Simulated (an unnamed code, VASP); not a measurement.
## One calculation of C, two programs

```xyz
8
Lattice="2.4665 0.0000 0.0000 -1.2333 2.1361 0.0000 0.0000 0.0000 58.6656" Properties=species:S:1:pos:R:3 pbc="T T T"
C     0.0000    0.0000    7.5000
C     1.2333    0.7120    7.5002
C     0.0000    0.0000   27.1335
C     0.0000    1.4240   27.1333
C     0.0000    0.0000   31.5321
C     1.2333    0.7120   31.5322
C     0.0000    0.0000   51.1656
C     0.0000    1.4240   51.1654
```

Alike in both runs: task single point; functional PBE; k mesh 15 × 15 × 1; occupations fermi-dirac, width 0.025 eV; no spin polarisation.

|  | VASP | unnamed code |
| --- | --- | --- |
| version | VASP 6.6.1 | unnamed code |
| potentials or method | VASP PAW PBE potentials, release 64 (C) | scalar-relativistic, plane waves, PAW |
| plane-wave cutoff (eV) | 520 | 420 |
| valence electrons in the cell | 32 | 32 |

```tsv
	VASP	unnamed code	unnamed code less VASP
gap on the k mesh at the Fermi level (eV)	none	none	-
work function, face that differs most (eV)	4.25	4.25	+0.001
```

A gap of «none» marks a metal or a gap that the smearing closes. The functional is the same, so the differences come from potentials, cutoffs and numerics.

How long it took:

- unnamed code: 11 s of wall time on 1 thread of an Intel Xeon 6975P-C (Granite Rapids), started by `dft run input.yaml --threads 1 --pin off --max-ram 2560MiB --backend cpu --events-out ev --progress --plain --runs-dir out`.

Each time is that of a single run on a host shared with other jobs, which can slow it. A run may also have computed things that aren't shown. The unnamed code was a development build. These times show the scale of the cost.
